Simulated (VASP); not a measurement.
# H8C5S3O3 in VASP: further runs

The runs below take H8C5S3O3 through single point, with PBE+D3(BJ).

Everything below comes from runs of VASP 6.6.1. Logs are shortened: lines on timing, memory, paths and dates and some standing lists are left out, and cuts for length are marked.

## (1) The cell of the first run

The cell holds a disordered packing, 38 atoms: a = 9.086 Å, b = 9.086 Å, c = 9.086 Å, α = 90.00°, β = 90.00°, γ = 90.00°.

## (2) Single point, PBE+D3(BJ)

File INCAR:

```
SYSTEM = H8C5S3O3
PREC = Accurate ; ENCUT = 520
EDIFF = 1E-6 ; ISMEAR = -1
SIGMA = 0.05 ; LREAL = Auto
LASPH = .True. ; NELM = 80
ALGO = Normal ; ISIF = 2
LWAVE = .False. ; LCHARG = .True.
GGA = PE ; IVDW = 12
LELF = .True. ; LVHAR = .True.
NBANDS = 89
```

File KPOINTS:

```
regular mesh
0
Gamma
  1 1 1
  0 0 0
```

File POSCAR:

```
H8C5S3O3
1.0
    9.0856030000      0.0000000000      0.0000000000
    0.0000000000      9.0856030000      0.0000000000
    0.0000000000      0.0000000000      9.0856030000
C H O S
10 16 6 6
Direct
    0.6234258750      0.7910867336      0.0142313064
    0.2581776906      0.3142224022      0.6968827496
    0.1647221434      0.8203638218      0.2574732794
    0.9324092193      0.1289512650      0.3591065997
    0.8704210386      0.4743108410      0.9520887056
    0.0263603858      0.0261732766      0.8146404812
    0.2822047144      0.7088247197      0.7531475897
    0.8977830090      0.6499183378      0.5352424049
    0.6103282303      0.1950778611      0.8887357284
    0.5003190212      0.4780970509      0.3429051434
    0.7090668611      0.8655782120     -0.0178414135
    0.6297985945      0.7712531573      0.1400787598
    0.6478931558      0.6837961113     -0.0438385873
    0.5162673298      0.8238968839     -0.0312252252
    0.3627387197      0.3727985914      0.7102555549
    0.1844566618      0.3454366210      0.7849671618
    0.2823918236      0.1936250131      0.6946484455
    0.1986439425      0.3436755931      0.5928610352
    0.1399686955      0.8149266482      0.3752420175
    0.0566610714      0.8208701173      0.2029144351
    0.2346349494      0.7397087458      0.1911815870
    0.1988200453      0.9358432236      0.2304635146
    0.8270667340      0.1568525501      0.3127695542
    1.0047324322      0.1231398730      0.2631636007
    0.9180018101      0.0220788868      0.4096701122
    0.9708986844      0.2130183324      0.4360745236
    0.8555073340      0.4588908408      0.8253607383
    0.0494408571      0.0013978159      0.6924361542
    0.3627717390      0.7117964542      0.6501604792
    0.9886080208      0.5670179514      0.5061524260
    0.6364684876      0.1581072825      0.7659480609
    0.4315068576      0.5556813345      0.2674561061
    0.9150520885      0.5059763232      1.1154020267
    0.0029167024      0.0491106644      0.9848658366
    0.1888372186      0.7024409937      0.8978050219
    0.7638678467      0.7535768402      0.5619329834
    0.5575854459      0.2318943498      1.0515317475
    0.6103282303      0.3751539661      0.4317269861
```

Potentials or basis: VASP PAW PBE potentials, release 64 (C, H, O, S).

Started as:

```console
> cat potpaw_PBE.64/C/POTCAR potpaw_PBE.64/H/POTCAR potpaw_PBE.64/O/POTCAR potpaw_PBE.64/S/POTCAR > POTCAR
> mpirun -np 1 vasp_gam > vasp.out
```

OUTCAR:

```text
SYSTEM = H8C5S3O3
   PREC = Accurate
   ENCUT = 520
   EDIFF = 1E-6
   ISMEAR = -1
   LREAL = Auto
   LASPH = .True.
   NELM = 80
   ISIF = 2
   GGA = PE
   IVDW = 12
 IVDW          = 12

 ion  position               nearest neighbor table
   1  0.623  0.791  0.014-  11 1.07  14 1.10  13 1.13  12 1.16
   2  0.258  0.314  0.697-  16 1.08  15 1.10  17 1.12  18 1.12
   3  0.165  0.820  0.257-  19 1.09  20 1.10  22 1.12  21 1.14
   4  0.932  0.129  0.359-  23 1.08  25 1.08  24 1.09  26 1.09
   5  0.870  0.474  0.952-  27 1.17  33 1.56
   6  0.026  0.026  0.815-  28 1.15  34 1.58
   7  0.282  0.709  0.753-  29 1.19  35 1.57
   8  0.898  0.650  0.535-  30 1.15  36 1.56
   9  0.610  0.195  0.889-  31 1.19  37 1.59
  10  0.500  0.478  0.343-  32 1.17  38 1.59
  11  0.709  0.866  0.982-   1 1.07
  12  0.630  0.771  0.140-   1 1.16
  13  0.648  0.684  0.956-   1 1.13
  14  0.516  0.824  0.969-   1 1.10
  15  0.363  0.373  0.710-   2 1.10
  16  0.184  0.345  0.785-   2 1.08
[... 20 lines left out ...]
  37  0.558  0.232  0.052-   9 1.59
  38  0.610  0.375  0.432-  10 1.59

  LATTYP: Found a simple cubic cell.
 ALAT       =     9.0856030000

  Lattice vectors:

 A1 = (   9.0856030000,   0.0000000000,   0.0000000000)
 A2 = (   0.0000000000,   9.0856030000,   0.0000000000)
 A3 = (   0.0000000000,   0.0000000000,   9.0856030000)

Analysis of symmetry for initial positions (statically):
=====================================================================
 Subroutine PRICEL returns:
 Original cell was already a primitive cell.

 Routine SETGRP: Setting up the symmetry group for a
 simple cubic supercell.

 Subroutine GETGRP returns: Found  1 space group operations
 (whereof  1 operations were pure point group operations)
 out of a pool of 48 trial point group operations.

The static configuration has the point symmetry C_1 .

Analysis of symmetry for dynamics (positions and initial velocities):
=====================================================================
 Subroutine PRICEL returns:
 Original cell was already a primitive cell.

 Routine SETGRP: Setting up the symmetry group for a
 simple cubic supercell.

 Subroutine GETGRP returns: Found  1 space group operations
 (whereof  1 operations were pure point group operations)
 out of a pool of 48 trial point group operations.

The dynamic configuration has the point symmetry C_1 .

 Subroutine INISYM returns: Found  1 space group operations
 (whereof  1 operations are pure point group operations),
 and found     1 'primitive' translations

----------------------------------------------------------------------------------------

                                     Primitive cell

  volume of cell :     750.0000

  direct lattice vectors                    reciprocal lattice vectors
     9.085603000  0.000000000  0.000000000     0.110064241  0.000000000  0.000000000
     0.000000000  9.085603000  0.000000000     0.000000000  0.110064241  0.000000000
     0.000000000  0.000000000  9.085603000     0.000000000  0.000000000  0.110064241

  length of vectors
     9.085603000  9.085603000  9.085603000     0.110064241  0.110064241  0.110064241

  position of ions in fractional coordinates (direct lattice)
     0.623425875  0.791086734  0.014231306
     0.258177691  0.314222402  0.696882750
     0.164722143  0.820363822  0.257473279
     0.932409219  0.128951265  0.359106600
     0.870421039  0.474310841  0.952088706
     0.026360386  0.026173277  0.814640481
[... 30 lines left out ...]
     0.557585446  0.231894350  0.051531748
     0.610328230  0.375153966  0.431726986

  ion indices of the primitive-cell ions
   primitive index   ion index
                 1           1
                 2           2
                 3           3
                 4           4
                 5           5
                 6           6
[... 30 lines left out ...]
                37          37
                38          38

----------------------------------------------------------------------------------------

 KPOINTS: regular mesh

Automatic generation of k-mesh.
 Grid dimensions read from file:
 generate k-points for:    1    1    1

 Generating k-lattice:

  Cartesian coordinates                     Fractional coordinates (reciprocal lattice)
     0.110064241  0.000000000  0.000000000     1.000000000  0.000000000  0.000000000
     0.000000000  0.110064241  0.000000000     0.000000000  1.000000000  0.000000000
     0.000000000  0.000000000  0.110064241     0.000000000  0.000000000  1.000000000

  Length of vectors
     0.110064241  0.110064241  0.110064241

  Shift w.r.t. Gamma in fractional coordinates (k-lattice)
     0.000000000  0.000000000  0.000000000

 Subroutine IBZKPT returns following result:
 ===========================================

 Found      1 irreducible k-points:

 Following reciprocal coordinates:
            Coordinates               Weight
  0.000000  0.000000  0.000000      1.000000
   k-points           NKPTS =      1   k-points in BZ     NKDIM =      1   number of bands    NBANDS=     89
   number of dos      NEDOS =    301   number of ions     NIONS =     38
   total plane-waves  NPLWV = 343000
   dimension x,y,z NGX =    70 NGY =   70 NGZ =   70
   dimension x,y,z NGXF=   140 NGYF=  140 NGZF=  140
   ions per type =              10  16   6   6
   NGX,Y,Z   is equivalent  to a cutoff of  12.81, 12.81, 12.81 a.u.
   NGXF,Y,Z  is equivalent  to a cutoff of  25.62, 25.62, 25.62 a.u.
 SYSTEM =  H8C5S3O3
   PREC   = accura    normal or accurate (medium, high low for compatibility)
   ISTART =      0    job   : 0-new  1-cont  2-samecut
   ICHARG =      2    charge: 1-file 2-atom 10-const
   ISPIN  =      1    spin polarized calculation?
   LNONCOLLINEAR =      F non collinear calculations
   LSORBIT =      F    spin-orbit coupling
   LASPH  =      T    aspherical Exc in radial PAW
   ENCUT  =  520.0 eV  38.22 Ry    6.18 a.u.  16.89 16.89 16.89*2*pi/ulx,y,z
   NELM   =     80;   NELMIN=  2; NELMDL= -5     # of ELM steps
   EDIFF  = 0.1E-05   stopping-criterion for ELM
   LREAL  =      T    real-space projection
   EDIFFG = 0.1E-04   stopping-criterion for IOM
   NSW    =      0    number of steps for IOM
   IBRION =     -1    ionic relax: 0-MD 1-quasi-New 2-CG
   NFREE  =      0    steps in history (QN), initial steepest desc. (CG)
   ISIF   =      2    stress and relaxation
   ISYM   =      2    0-nonsym 1-usesym 2-fastsym
   POTIM  = 0.5000    time-step for ionic-motion
   TEBEG  =    0.0;   TEEND  =   0.0 temperature during run
   PSTRESS=    0.0 pullay stress
   NELECT =     128.0000    total number of electrons
   NUPDOWN=      -1.0000    fix difference up-down
   EMIN   =  10.00;   EMAX   =-10.00  energy-range for DOS
   EFERMI =   0.00;   METHOD = LEGACY
   ISMEAR =    -1;   SIGMA  =   0.05  broadening in eV -4-tet -1-fermi 0-gaus
   EFERMI_NEDOS =   21; number of points for ismear=-14 and -15
   IALGO  =     38    algorithm
   IMIX   =      4    mixing-type and parameters
     AMIX     =   0.40;   BMIX     =  1.00
     AMIX_MAG =   1.60;   BMIX_MAG =  1.00
  volume/ion in A,a.u.               =      19.74       133.19
  Fermi-wavevector in a.u.,A,eV,Ry     =   0.908081  1.716024 11.219505  0.824610
  Thomas-Fermi vector in A             =   2.031964
   LORBIT       =      0    0 simple, 1 ext, 2 COOP (PROOUT), +10 PAW based schemes
   GGA     = PE    functional components
   LHFCALC =     F    Hartree Fock is set to
   AEXX    =    0.0000 exact exchange contribution
   IVDW    =    12    specifies the selected vdW correction
   LEPSILON=     F    determine dielectric tensor
   LRPA    =     F    only Hartree local field effects (RPA)
 non-spin polarized calculation
  energy-cutoff  :      520.00
  volume of cell :      750.00
 maximum number of plane-waves:     10099
 NGX is ok and might be reduce to    70
   NGX = 33   NGY = 33   NGZ = 33

 number of electron     127.9999997 magnetization

 Free energy of the ion-electron system (eV)
  ---------------------------------------------------
  ext. energy  EPLUGINS =         0.00000000
  ---------------------------------------------------
  free energy    TOTEN  =      -214.36908591 eV

  energy without entropy =     -214.36908591  energy(sigma->0) =     -214.36908591

 E-fermi :  -2.4025     XC(G=0):  -6.0538

 val. band max:       -3.6174909990   @ k =   0.0000   0.0000   0.0000
 cond. band min:       1.0787532563   @ k =   0.0000   0.0000   0.0000
 fundamental gap:      4.6962442553
 Fermi energy:        -2.4025176568

 k-point     1 :       0.0000    0.0000    0.0000
  band No.  band energies     occupation
      1     -25.4121      2.00000
      2     -25.3869      2.00000
      3     -25.1920      2.00000
      4     -25.1396      2.00000
      5     -24.8296      2.00000
      6     -24.7358      2.00000
[... 68 lines left out ...]
     75       1.6776      0.00000
     76       1.7270      0.00000
 [bands above 76 left out]

------------------------ aborting loop because EDIFF is reached ----------------------------------------

 Edisp (eV)   -1.96712

 E8    (eV) :    -0.5416

  FORCE on cell =-STRESS in cart. coord.  units (eV):
  Direction    XX          YY          ZZ          XY          YZ          ZX
  --------------------------------------------------------------------------------------
  -------------------------------------------------------------------------------------
  Total       0.44276    -0.47368    -5.65377    -0.63021    -0.90643     0.37319
  in kB       0.94584    -1.01189   -12.07779    -1.34627    -1.93635     0.79723
  external pressure =       -4.05 kB  Pullay stress =        0.00 kB

 VOLUME and BASIS-vectors are now :
 -----------------------------------------------------------------------------
  energy-cutoff  :      520.00
  volume of cell :      750.00
      direct lattice vectors                 reciprocal lattice vectors
     9.085603000  0.000000000  0.000000000     0.110064241  0.000000000  0.000000000
     0.000000000  9.085603000  0.000000000     0.000000000  0.110064241  0.000000000
     0.000000000  0.000000000  9.085603000     0.000000000  0.000000000  0.110064241

 POSITION                                       TOTAL-FORCE (eV/Angst)
 -----------------------------------------------------------------------------------
      5.66420      7.18750      0.12930         0.010629     -1.942423      0.735799
      2.34570      2.85490      6.33160        -0.080916     -0.544471     -0.949602
      1.49660      7.45350      2.33930        -0.280750      0.921088     -1.725814
      8.47150      1.17160      3.26270         0.089542      0.110545     -0.427259
      7.90830      4.30940      8.65030         0.982278      0.489235      0.922106
      0.23950      0.23780      7.40150        -0.285626      0.227850      2.738252
[... 30 lines left out ...]
      5.06600      2.10690      0.46820         0.657893     -0.138491     -1.286793
      5.54520      3.40850      3.92250        -0.986048      0.626233     -0.393640
 -----------------------------------------------------------------------------------
    total drift:                               -0.009100      0.002019      0.012796

  FREE ENERGIE OF THE ION-ELECTRON SYSTEM (eV)
  ---------------------------------------------------
  free  energy   TOTEN  =      -216.3362019859 eV

  energy  without entropy=     -216.3362019858  energy(sigma->0) =     -216.33620199
```

Wall time 3.6 min (1 thread of Intel Xeon Platinum 8375C at 2.90GHz (Ice Lake), shared host); peak memory 0.67 GiB.

Results:

```yaml
Free_energy: -216.3362 eV
Pressure: -0.4 GPa
Largest_force: 3.002 eV/Å
Band_gap_on_the_k_mesh: 4.70 eV
Dispersion_energy_per_atom: -0.052 eV
```

Forces on the atoms (eV/Å):
```
C    0.011 -1.942  0.736
C   -0.081 -0.544 -0.950
C   -0.281  0.921 -1.726
C    0.090  0.111 -0.427
C    0.982  0.489  0.922
C   -0.286  0.228  2.738
C    0.932 -0.110 -0.416
C   -2.388  1.544  0.243
C   -0.733 -0.481 -0.029
C    1.722 -1.101  0.769
H    0.484  0.682 -0.174
H   -0.462  0.370 -1.766
H   -0.087  0.676  0.604
H    0.021  0.266  0.573
H   -0.082  0.131 -0.237
H   -0.207 -0.143  0.560
H   -0.265  0.661  0.154
H    0.675 -0.079  0.468
H    0.721 -0.612 -0.018
H   -0.222 -0.337  0.011
H   -0.507  0.695  1.585
H    0.351 -0.672  0.339
H   -0.751  0.472 -0.076
H    0.376 -0.092  0.220
H    0.293 -0.335  0.312
H   -0.036 -0.059  0.062
O   -0.575 -0.350 -0.773
O    0.287 -0.287 -2.190
O   -0.905  0.040  0.729
O    2.357 -1.802 -0.459
O    0.078  0.540  1.243
O   -0.740  0.435 -0.301
S   -0.358 -0.235 -0.053
S   -0.133  0.182 -0.741
S    0.053 -0.037 -0.481
S   -0.007  0.284  0.228
S    0.658 -0.138 -1.287
S   -0.986  0.626 -0.394
```

Caveat: the k points lie up to 0.69 Å⁻¹ apart.

## (3) Single point, PBE+D3(BJ)

File INCAR:

```
ALGO = Normal ; EDIFF = 1E-6
ENCUT = 520 ; GGA = PE
ISIF = 2 ; ISMEAR = -1
IVDW = 12 ; LASPH = True
LCHARG = False ; LREAL = Auto
LWAVE = False ; NBANDS = 89
NELM = 60 ; PREC = Accurate
SIGMA = 0.05
```

File KPOINTS:

```
k-points
0
Gamma
  1 1 1
```

File POSCAR:

```
H8C5S3O3
1.0
    9.0856030000      0.0000000000      0.0000000000
    0.0000000000      9.0856030000      0.0000000000
    0.0000000000      0.0000000000      9.0856030000
C H O S
10 16 6 6
Direct
    0.6159525130      0.8114926439      0.0161134049
    0.2352072834      0.3265055715      0.7038938417
    0.1535065972      0.8137819801      0.2611824444
    0.9372960716      0.1331887383      0.3636192336
    0.8857639939      0.4779429610      0.9511641660
    0.0319186299     -0.0015959315      0.8234676334
    0.2935193184      0.7091439060      0.7651225791
    0.8905407819      0.6517894299      0.5318194070
    0.5855527696      0.1935479681      0.8981572274
    0.5043253596      0.4708218046      0.3370717387
    0.6747268178      0.9013270776     -0.0260742187
    0.6157103717      0.7992755131      0.1325173464
    0.6649200939      0.7199742274     -0.0433873239
    0.5020030041      0.8175021515     -0.0172800859
    0.3190762352      0.3701020174      0.7798932003
    0.1301399588      0.3690894264      0.7325985958
    0.2273266838      0.2057761053      0.7071297304
    0.2669057849      0.3603173064      0.5899443328
    0.1565333638      0.8018290035      0.3796115679
    0.0466011997      0.7852423224      0.2210750349
    0.2462357204      0.7597294313      0.2049286107
    0.1600444131      0.9354359859      0.2499889110
    0.8321406956      0.1140155475      0.2920004319
    1.0279119614      0.1488288669      0.2874657852
    0.9662319606      0.0353856535      0.4204454014
    0.9187502470      0.2351522513      0.4310115685
    0.8601190257      0.4397616757      0.8283434792
    0.0607664676     -0.0089152035      0.6991170537
    0.3742624458      0.7165512295      0.6664499869
    0.9839633099      0.5714645467      0.5212752527
    0.6308882305      0.1675287815      0.7826227934
    0.4203243307      0.5263712271      0.2658711810
    0.9100001398      0.5107421048      1.1197715771
    0.0024874519      0.0293761460      0.9858123891
    0.1850730216      0.7024960259      0.8981462210
    0.7605108874      0.7561413370      0.5618999642
    0.5568920412      0.2517719517      1.0588950453
    0.6172182518      0.3802609469      0.4310886135
```

Potentials or basis: VASP PAW PBE potentials, release 64 (C, H, O, S).

Started as:

```console
> cat potpaw_PBE.64/C/POTCAR potpaw_PBE.64/H/POTCAR potpaw_PBE.64/O/POTCAR potpaw_PBE.64/S/POTCAR > POTCAR
> mpirun -np 1 vasp_gam > vasp.out
```

Wall time 3.2 min (1 thread of Intel Xeon Platinum 8375C at 2.90GHz (Ice Lake), shared host); peak memory 0.66 GiB.

It converged, with:

```
Free energy                : -215.9773 eV
Pressure                   : 1.8 GPa
Largest force              : 6.383 eV/Å
Band gap on the k mesh     : 4.57 eV
Dispersion energy per atom : -0.052 eV
```

Forces on the atoms (eV/Å):
```
C   -0.692 -1.156 -0.903
C    1.205 -0.319 -0.800
C    0.707  1.488  0.281
C   -1.942  1.115 -1.574
C   -0.490 -0.831 -0.310
C    0.138  0.630 -0.251
C   -0.975 -0.053  1.082
C   -3.723  3.005  0.945
C    0.132  1.429  2.648
C    4.164 -3.227  3.604
H    0.738  1.701 -0.103
H    0.464 -0.074  1.017
H    0.023 -0.644  0.255
H   -0.539  0.169 -0.268
H   -0.126 -0.265 -0.023
H   -0.988  0.571  0.154
H    0.303  0.176  0.062
H   -0.302 -0.145  0.571
H    0.167 -0.602  0.465
H   -0.655 -0.556 -0.412
H   -0.355  0.053  0.209
H    0.277 -0.405 -0.346
H    1.450  0.190  1.096
H    0.279  0.507 -0.328
H   -0.135 -0.772  1.086
H    0.318 -0.932 -0.233
O    0.427  0.725  1.238
O    0.205 -0.567 -1.572
O    0.972  0.045 -1.196
O    4.672 -3.874 -0.907
O    0.266 -1.005 -2.348
O   -4.196  3.114 -3.540
S    0.010 -0.010 -0.871
S   -0.597  0.192  1.687
S    0.168 -0.239 -0.020
S   -0.945  0.921 -0.008
S   -0.386 -0.521 -0.434
S   -0.040  0.169  0.046
```

Stress tensor (GPa, compression positive):
```
 2.05 -1.49 -0.27
-1.49  1.53 -0.63
-0.27 -0.63  1.71
```

Levels at points of the mesh, in eV from the valence-band top:
```csv
k point,band 62,band 63,band 64,band 65,band 66,band 67
"(0.00, 0.00, 0.00)",-0.19,-0.07,0.00,4.57,4.78,4.80
```

Caveat: the k points lie up to 0.69 Å⁻¹ apart.
